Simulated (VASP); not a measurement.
# BaS (Pm-3m) in VASP: notebook

Runs on BaS. Level: PBE. Tasks: single point.

Everything below comes from runs of VASP 6.6.1. Logs are shortened: lines on timing, memory, paths and dates and some standing lists are left out, and cuts for length are marked.

### 1 The cell of the first run

It takes space group Pm-3m (No. 221, cubic). Conventional cell: a = 3.810 Å, b = 3.810 Å, c = 3.810 Å, α = 90.00°, β = 90.00°, γ = 90.00°. Within 4.3 Å of Ba (site symmetry m-3m) lie 8 S at 3.30 Å and 6 Ba at 3.81 Å. Within 4.3 Å of S (site symmetry m-3m) lie 8 Ba at 3.30 Å and 6 S at 3.81 Å.

### 2 Single point, PBE

INCAR reads:

```
ALGO = Normal ; EDIFF = 1E-6
ENCUT = 500 ; GGA = PE
GGA_COMPAT = F ; ISIF = 2
ISMEAR = 0 ; LASPH = T
LCHARG = F ; LREAL = F
LWAVE = F ; NBANDS = 15
NELM = 120 ; PREC = Accurate
SIGMA = 0.05
```

KPOINTS reads:

```
k-points
0
Gamma
  10 10 10
```

POSCAR reads:

```
BaS
1.0
    3.8095880162      0.0000000000      0.0000000000
    0.0000000000      3.8095880162      0.0000000000
    0.0000000000      0.0000000000      3.8095880162
Ba S
1 1
Direct
    0.0000000000      0.0000000000      0.0000000000
    0.5000000000      0.5000000000      0.5000000000
```

Potentials or basis: VASP PAW PBE potentials, release 64 (Ba_sv, S).

Started as:

```bash
$ cat potpaw_PBE.64/Ba_sv/POTCAR potpaw_PBE.64/S/POTCAR > POTCAR
$ mpirun -np 1 vasp_std > vasp.out
```

OUTCAR:

```text
EDIFF = 1E-6
   ENCUT = 500
   GGA = PE
   ISIF = 2
   ISMEAR = 0
   LASPH = T
   LREAL = F
   NELM = 120
   PREC = Accurate

 ion  position               nearest neighbor table
   1  0.000  0.000  0.000-   2 3.30   2 3.30   2 3.30   2 3.30   2 3.30   2 3.30   2 3.30   2 3.30

   2  0.500  0.500  0.500-   1 3.30   1 3.30   1 3.30   1 3.30   1 3.30   1 3.30   1 3.30   1 3.30

  LATTYP: Found a simple cubic cell.
 ALAT       =     3.8095880162

  Lattice vectors:

 A1 = (   3.8095880162,   0.0000000000,   0.0000000000)
 A2 = (   0.0000000000,   3.8095880162,   0.0000000000)
 A3 = (   0.0000000000,   0.0000000000,   3.8095880162)

Analysis of symmetry for initial positions (statically):
=====================================================================
 Subroutine PRICEL returns:
 Original cell was already a primitive cell.

 Routine SETGRP: Setting up the symmetry group for a
 simple cubic supercell.

 Subroutine GETGRP returns: Found 48 space group operations
 (whereof 48 operations were pure point group operations)
 out of a pool of 48 trial point group operations.

The static configuration has the point symmetry O_h .

Analysis of symmetry for dynamics (positions and initial velocities):
=====================================================================
 Subroutine PRICEL returns:
 Original cell was already a primitive cell.

 Routine SETGRP: Setting up the symmetry group for a
 simple cubic supercell.

 Subroutine GETGRP returns: Found 48 space group operations
 (whereof 48 operations were pure point group operations)
 out of a pool of 48 trial point group operations.

The dynamic configuration has the point symmetry O_h .

 Subroutine INISYM returns: Found 48 space group operations
 (whereof 48 operations are pure point group operations),
 and found     1 'primitive' translations

----------------------------------------------------------------------------------------

                                     Primitive cell

  volume of cell :      55.2884

  direct lattice vectors                    reciprocal lattice vectors
     3.809588016  0.000000000  0.000000000     0.262495576  0.000000000  0.000000000
     0.000000000  3.809588016  0.000000000     0.000000000  0.262495576  0.000000000
     0.000000000  0.000000000  3.809588016     0.000000000  0.000000000  0.262495576

  length of vectors
     3.809588016  3.809588016  3.809588016     0.262495576  0.262495576  0.262495576

  position of ions in fractional coordinates (direct lattice)
     0.000000000  0.000000000  0.000000000
     0.500000000  0.500000000  0.500000000

  ion indices of the primitive-cell ions
[... 76 lines left out ...]
   LREAL  =      F    real-space projection
[... 7 lines left out ...]
   TEBEG  =    0.0;   TEEND  =   0.0 temperature during run
   PSTRESS=    0.0 pullay stress
   NELECT =      16.0000    total number of electrons
   NUPDOWN=      -1.0000    fix difference up-down
   EMIN   =  10.00;   EMAX   =-10.00  energy-range for DOS
   EFERMI =   0.00;   METHOD = LEGACY
   ISMEAR =     0;   SIGMA  =   0.05  broadening in eV -4-tet -1-fermi 0-gaus
   EFERMI_NEDOS =   21; number of points for ismear=-14 and -15
   IALGO  =     38    algorithm
   IMIX   =      4    mixing-type and parameters
     AMIX     =   0.40;   BMIX     =  1.00
     AMIX_MAG =   1.60;   BMIX_MAG =  1.00
  volume/ion in A,a.u.               =      27.64       186.55
  Fermi-wavevector in a.u.,A,eV,Ry     =   1.082855  2.046298 15.953839  1.172574
  Thomas-Fermi vector in A             =   2.218906
   LORBIT       =      0    0 simple, 1 ext, 2 COOP (PROOUT), +10 PAW based schemes
   GGA     = PE    functional components
   LHFCALC =     F    Hartree Fock is set to
   AEXX    =    0.0000 exact exchange contribution
   IVDW    =     0    specifies the selected vdW correction
   LEPSILON=     F    determine dielectric tensor
   LRPA    =     F    only Hartree local field effects (RPA)
 non-spin polarized calculation
 Gauss-broadening in eV      SIGMA  =   0.05
  energy-cutoff  :      500.00
  volume of cell :       55.29
 maximum number of plane-waves:      1419
 NGX is ok and might be reduce to    28

 number of electron      15.9999996 magnetization

 Free energy of the ion-electron system (eV)
  ---------------------------------------------------
  ext. energy  EPLUGINS =         0.00000000
  ---------------------------------------------------
  free energy    TOTEN  =        -9.73753595 eV

  energy without entropy =       -9.73753595  energy(sigma->0) =       -9.73753595

 E-fermi :   3.3887     XC(G=0):  -9.4900

 val. band max:        3.1530344825   @ k =   0.5000   0.5000   0.0000
 cond. band min:       4.5587873500   @ k =   0.0000   0.0000   0.0000
 fundamental gap:      1.4057528675
 Fermi energy:         3.3887286689

 k-point     1 :       0.0000    0.0000    0.0000
  band No.  band energies     occupation
      1     -23.9537      2.00000
      2      -8.7354      2.00000
      3      -8.7354      2.00000
      4      -8.7354      2.00000
      5      -7.9615      2.00000
      6       3.0543      2.00000
      7       3.0543      2.00000
      8       3.0543      2.00000
      9       4.5588      0.00000
     10       4.5588      0.00000
     11       7.1557      0.00000
     12       9.7815      0.00000
     13       9.7815      0.00000
     14       9.7815      0.00000
[... 401 lines left out ...]
      2      -9.8260      2.00000
      3      -8.7985      2.00000
      4      -8.7370      2.00000
      5      -6.9715      2.00000
      6       1.0790      2.00000
      7       2.3356      2.00000
      8       2.6182      2.00000
      9       5.6189      0.00000
     10       7.4885      0.00000
     11       8.3380      0.00000
     12       9.5975      0.00000
     13       9.8162      0.00000
     14      10.6986      0.00000
     15      11.7222      0.00000

 [... further k-points ...]
[... 5 lines left out ...]
  --------------------------------------------------------------------------------------
  -------------------------------------------------------------------------------------
  Total        0.7483190      0.7483190      0.7483190     -0.0000000      0.0000000     -0.0000000
  in kB       21.6851936     21.6851936     21.6851936     -0.0000000      0.0000000     -0.0000000
  external PRESSURE =      21.6851936 kB  Pullay stress =       0.0000000 kB

 VOLUME and BASIS-vectors are now :
 -----------------------------------------------------------------------------
  energy-cutoff  :      500.00
  volume of cell :       55.29
      direct lattice vectors                 reciprocal lattice vectors
     3.809588016  0.000000000  0.000000000     0.262495576  0.000000000  0.000000000
     0.000000000  3.809588016  0.000000000     0.000000000  0.262495576  0.000000000
     0.000000000  0.000000000  3.809588016     0.000000000  0.000000000  0.262495576

 POSITION                                       TOTAL-FORCE (eV/Angst)
 -----------------------------------------------------------------------------------
      0.00000      0.00000      0.00000         0.000000      0.000000      0.000000
      1.90479      1.90479      1.90479         0.000000      0.000000      0.000000
 -----------------------------------------------------------------------------------
    total drift:                                0.000000      0.000000      0.000000

  FREE ENERGIE OF THE ION-ELECTRON SYSTEM (eV)
  ---------------------------------------------------
  free  energy   TOTEN  =        -9.7375359460 eV

  energy  without entropy=       -9.7375359460  energy(sigma->0) =       -9.73753595
```

stdout:

```text
POSCAR found type information on POSCAR BaS
 POSCAR found :  2 types and       2 ions
 scaLAPACK will be used
 LDA part: xc-table for (Slater+PW92), standard interpolation
 POSCAR, INCAR and KPOINTS ok, starting setup
 FFT: planning ... GRIDC
 FFT: planning ... GRID_SOFT
 FFT: planning ... GRID
 WAVECAR not read
 entering main loop
```

Run time: 33 s. Hardware: 1 thread of AMD EPYC 7R43 (Zen 3), shared host; peak memory 0.15 GiB.

What came out:

| Property | Result |
| --- | --- |
| Free energy | -9.7375 eV |
| Pressure | 2.2 GPa |
| Band gap on the k mesh | 1.41 eV (least direct gap 1.50 eV) |

Levels at points of the mesh, in eV from the valence-band top:
| k point | band 5 | band 6 | band 7 | band 8 | band 9 | band 10 | band 11 | band 12 |
| --- | --- | --- | --- | --- | --- | --- | --- | --- |
| (0.00, 0.00, 0.00) | -11.11 | -0.10 | -0.10 | -0.10 | 1.41 | 1.41 | 4.00 | 6.63 |
| (0.50, 0.00, 0.00) | -9.81 | -2.96 | -0.76 | -0.76 | 2.46 | 6.19 | 6.48 | 7.14 |
| (0.50, 0.50, 0.00) | -10.69 | -1.37 | -1.37 | 0.00 | 2.21 | 3.38 | 4.35 | 4.35 |
| (0.50, 0.50, 0.50) | -10.29 | -2.85 | -2.85 | -2.85 | 7.47 | 7.47 | 7.47 | 7.91 |

Caveat: spin-orbit coupling is left out, which moves the levels of the heavy elements.

### 3 Single point, PBE (27.86 Å³/atom)

This run uses another cell than the first one, of 27.86 Å³/atom.

INCAR reads:

```
SYSTEM = BaS
ALGO = Normal ; EDIFF = 1E-6
ENCUT = 500 ; GGA = PE
GGA_COMPAT = .False. ; ISIF = 2
ISMEAR = 0 ; LASPH = .True.
LCHARG = .False. ; LREAL = .False.
LWAVE = .False. ; NBANDS = 15
NELM = 120 ; PREC = Accurate
SIGMA = 0.05
```

KPOINTS reads:

```
k-points
0
Gamma
  10 10 10
  0 0 0
```

POSCAR reads:

```
BaS
1.0
    3.8195663313      0.0000000000      0.0000000000
    0.0000000000      3.8195663313      0.0000000000
    0.0000000000      0.0000000000      3.8195663313
Ba S
1 1
Direct
    0.0000000000      0.0000000000      0.0000000000
    0.5000000000      0.5000000000      0.5000000000
```

Potentials or basis: VASP PAW PBE potentials, release 64 (Ba_sv, S).

Started as:

```bash
$ cat potpaw_PBE.64/Ba_sv/POTCAR potpaw_PBE.64/S/POTCAR > POTCAR
$ mpirun -np 1 vasp_std > vasp.out
```

OUTCAR:

```text
SYSTEM = BaS
   EDIFF = 1E-6
   ENCUT = 500
   GGA = PE
   ISIF = 2
   ISMEAR = 0
   LASPH = .True.
   LREAL = .False.
   NELM = 120
   PREC = Accurate

 ion  position               nearest neighbor table
   1  0.000  0.000  0.000-   2 3.31   2 3.31   2 3.31   2 3.31   2 3.31   2 3.31   2 3.31   2 3.31

   2  0.500  0.500  0.500-   1 3.31   1 3.31   1 3.31   1 3.31   1 3.31   1 3.31   1 3.31   1 3.31

  LATTYP: Found a simple cubic cell.
 ALAT       =     3.8195663313

  Lattice vectors:

 A1 = (   3.8195663313,   0.0000000000,   0.0000000000)
 A2 = (   0.0000000000,   3.8195663313,   0.0000000000)
 A3 = (   0.0000000000,   0.0000000000,   3.8195663313)

Analysis of symmetry for initial positions (statically):
=====================================================================
 Subroutine PRICEL returns:
 Original cell was already a primitive cell.

 Routine SETGRP: Setting up the symmetry group for a
 simple cubic supercell.

 Subroutine GETGRP returns: Found 48 space group operations
 (whereof 48 operations were pure point group operations)
 out of a pool of 48 trial point group operations.

The static configuration has the point symmetry O_h .

Analysis of symmetry for dynamics (positions and initial velocities):
=====================================================================
 Subroutine PRICEL returns:
 Original cell was already a primitive cell.

 Routine SETGRP: Setting up the symmetry group for a
 simple cubic supercell.

 Subroutine GETGRP returns: Found 48 space group operations
 (whereof 48 operations were pure point group operations)
 out of a pool of 48 trial point group operations.

The dynamic configuration has the point symmetry O_h .

 Subroutine INISYM returns: Found 48 space group operations
 (whereof 48 operations are pure point group operations),
 and found     1 'primitive' translations

----------------------------------------------------------------------------------------

                                     Primitive cell

  volume of cell :      55.7240

  direct lattice vectors                    reciprocal lattice vectors
[... 115 lines left out ...]
   IVDW    =     0    specifies the selected vdW correction
   LEPSILON=     F    determine dielectric tensor
   LRPA    =     F    only Hartree local field effects (RPA)
 non-spin polarized calculation
 Gauss-broadening in eV      SIGMA  =   0.05
  energy-cutoff  :      500.00
  volume of cell :       55.72
 maximum number of plane-waves:      1427
 NGX is ok and might be reduce to    28

 number of electron      15.9999997 magnetization

 Free energy of the ion-electron system (eV)
  ---------------------------------------------------
  ext. energy  EPLUGINS =         0.00000000
  ---------------------------------------------------
  free energy    TOTEN  =        -9.74298547 eV

  energy without entropy =       -9.74298547  energy(sigma->0) =       -9.74298547

 E-fermi :   3.4268     XC(G=0):  -9.4550

 val. band max:        3.1027528318   @ k =   0.5000   0.5000   0.0000
 cond. band min:       4.5215525373   @ k =   0.0000   0.0000   0.0000
 fundamental gap:      1.4187997055
 Fermi energy:         3.4267518480

 k-point     1 :       0.0000    0.0000    0.0000
  band No.  band energies     occupation
      1     -24.0199      2.00000
      2      -8.8082      2.00000
      3      -8.8082      2.00000
      4      -8.8082      2.00000
      5      -7.9937      2.00000
      6       2.9993      2.00000
      7       2.9993      2.00000
      8       2.9993      2.00000
      9       4.5216      0.00000
     10       4.5216      0.00000
     11       7.0422      0.00000
     12       9.6991      0.00000
     13       9.6991      0.00000
     14       9.6991      0.00000
[... 401 lines left out ...]
      2      -9.8676      2.00000
      3      -8.8692      2.00000
      4      -8.8101      2.00000
      5      -7.0325      2.00000
      6       1.0405      2.00000
      7       2.2933      2.00000
      8       2.5697      2.00000
      9       5.5697      0.00000
     10       7.4199      0.00000
     11       8.2535      0.00000
     12       9.5172      0.00000
     13       9.7204      0.00000
     14      10.5917      0.00000
     15      11.6537      0.00000

 [... further k-points ...]
[... 5 lines left out ...]
  --------------------------------------------------------------------------------------
  -------------------------------------------------------------------------------------
  Total        0.6073752      0.6073752      0.6073752      0.0000000      0.0000000      0.0000000
  in kB       17.4632664     17.4632664     17.4632664      0.0000000      0.0000000      0.0000000
  external PRESSURE =      17.4632664 kB  Pullay stress =       0.0000000 kB

 VOLUME and BASIS-vectors are now :
 -----------------------------------------------------------------------------
  energy-cutoff  :      500.00
  volume of cell :       55.72
      direct lattice vectors                 reciprocal lattice vectors
     3.819566331  0.000000000  0.000000000     0.261809827  0.000000000  0.000000000
     0.000000000  3.819566331  0.000000000     0.000000000  0.261809827  0.000000000
     0.000000000  0.000000000  3.819566331     0.000000000  0.000000000  0.261809827

 POSITION                                       TOTAL-FORCE (eV/Angst)
 -----------------------------------------------------------------------------------
      0.00000      0.00000      0.00000         0.000000      0.000000      0.000000
      1.90978      1.90978      1.90978         0.000000      0.000000      0.000000
 -----------------------------------------------------------------------------------
    total drift:                               -0.000000      0.000000      0.000000

  FREE ENERGIE OF THE ION-ELECTRON SYSTEM (eV)
  ---------------------------------------------------
  free  energy   TOTEN  =        -9.7429854660 eV

  energy  without entropy=       -9.7429854660  energy(sigma->0) =       -9.74298547
```

Wall time 30 s (1 thread of AMD EPYC 7R43 (Zen 3), shared host); peak memory 0.15 GiB.

What came out:

```
Free energy            : -9.7430 eV
Pressure               : 1.7 GPa
Band gap on the k mesh : 1.42 eV (least direct gap 1.52 eV)
```

Levels at points of the mesh, in eV from the valence-band top:
```
           k point  band 4  band 5  band 6  band 7  band 8  band 9  band 10  band 11  band 12  band 13
(0.00, 0.00, 0.00)  -11.91  -11.10   -0.10   -0.10   -0.10    1.42     1.42     3.94     6.60     6.60
(0.50, 0.00, 0.00)  -11.78   -9.83   -2.94   -0.75   -0.75    2.46     6.15     6.49     7.09     7.09
(0.50, 0.50, 0.00)  -11.68  -10.67   -1.37   -1.37    0.00    2.21     3.37     4.34     4.34     8.93
(0.50, 0.50, 0.50)  -12.56  -10.28   -2.82   -2.82   -2.82    7.41     7.41     7.41     7.86     7.86
```

Caveat: spin-orbit coupling is left out, which moves the levels of the heavy elements. A k mesh can miss the band edges.

### 4 Single point, PBE (28.34 Å³/atom)

This run uses another cell than the first one, of 28.34 Å³/atom.

INCAR reads:

```
SYSTEM = BaS
ALGO     = Normal         ! electronic algorithm
EDIFF    = 1E-6           ! SCF threshold, eV
ENCUT    = 500            ! plane-wave cutoff, eV
GGA      = PE             ! functional
GGA_COMPAT= .FALSE.      
ISIF     = 2              ! what is computed and relaxed
ISMEAR   = 0              ! smearing method
LASPH    = .TRUE.         ! aspherical terms in the spheres
LCHARG   = .FALSE.        ! write CHGCAR
LREAL    = .FALSE.        ! projectors in reciprocal space
LWAVE    = .FALSE.        ! write WAVECAR
NBANDS   = 15             ! bands
NELM     = 120            ! most SCF steps
PREC     = Accurate       ! precision mode
SIGMA    = 0.05           ! smearing width, eV
```

KPOINTS reads:

```
k-points
0
G
  10 10 10
  0 0 0
```

POSCAR reads:

```
BaS
1.0
    3.8411497215      0.0000000000      0.0000000000
    0.0000000000      3.8411497215      0.0000000000
    0.0000000000      0.0000000000      3.8411497215
Ba S
1 1
Direct
    0.0000000000      0.0000000000      0.0000000000
    0.5000000000      0.5000000000      0.5000000000
```

Started as:

```bash
$ cat potpaw_PBE.64/Ba_sv/POTCAR potpaw_PBE.64/S/POTCAR > POTCAR
$ mpirun -np 1 vasp_std > vasp.out
```

Run time: 30 s. Hardware: 1 thread of AMD EPYC 7R43 (Zen 3), shared host; peak memory 0.15 GiB.

The run converged. Its results:

```yaml
Free_energy: -9.7510 eV
Pressure: 0.9 GPa
Band_gap_on_the_k_mesh: 1.45 eV (least direct gap 1.56 eV)
```

Levels at points of the mesh, in eV from the valence-band top:
| k point | band 6 | band 7 | band 8 | band 9 | band 10 | band 11 |
| --- | --- | --- | --- | --- | --- | --- |
| (0.00, 0.00, 0.00) | -0.11 | -0.11 | -0.11 | 1.45 | 1.45 | 3.81 |
| (0.50, 0.00, 0.00) | -2.90 | -0.73 | -0.73 | 2.46 | 6.05 | 6.50 |
| (0.50, 0.50, 0.00) | -1.36 | -1.36 | 0.00 | 2.20 | 3.33 | 4.33 |
| (0.50, 0.50, 0.50) | -2.76 | -2.76 | -2.76 | 7.29 | 7.29 | 7.29 |

Caveat: spin-orbit coupling is left out, which moves the levels of the heavy elements. A k mesh can miss the band edges.

### 5 Overview

```tsv
cell	gap on the mesh (eV)	pressure (GPa)
a = 3.810 Å, 2 atoms	1.41	2.2
a = 3.820 Å, 2 atoms	1.42	1.7
a = 3.841 Å, 2 atoms	1.45	0.9
```

Alike in all rows: task single point; level PBE; potentials or basis VASP PAW PBE potentials, release 64 (Ba_sv, S); no spin polarisation; k mesh 10 × 10 × 10; cutoff (eV) 500; smearing gaussian 0.05 eV.

Caveats: spin-orbit coupling is left out, which moves the levels of the heavy elements.

Total energies depend on the potentials used, so only differences within one code and one set of settings carry meaning.
